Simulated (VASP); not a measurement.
Mo, 1 atom in the cell. It takes space group Im-3m (No. 229, cubic). The conventional cell has a = 3.160 Å, b = 3.160 Å, c = 3.160 Å, α = 90.00°, β = 90.00°, γ = 90.00°. Within 3.6 Å of Mo (site symmetry m-3m) lie 14 Mo at 2.74 to 3.16 Å. 

* Program: VASP 6.6.1
* Task: single point
* Functional: PBE
* Potentials or basis: VASP PAW PBE potentials, release 64 (Mo_sv)
* Cutoff: 500 eV
* k mesh: 18 × 18 × 18
* Occupations: gaussian, width 0.1 eV
* Spin: no spin polarisation
* Dipole correction: no
* Further INCAR settings: ALGO = Normal; EDIFF = 1e-06; NBANDS = 13

Potentials or basis: VASP PAW PBE potentials, release 64 (Mo_sv).

Run with:

```console
$ cat potpaw_PBE.64/Mo_sv/POTCAR > POTCAR
$ mpirun -np 1 vasp_std > vasp.out
```

Hardware: 1 thread of Intel Xeon 8481C, on a shared host.

Problem. Estimate the wall time of this run.

Solution. It took 21 s on 1 thread of Intel Xeon 8481C (shared host), peak memory 0.15 GiB. Counts: scf iterations 11, k points 195.
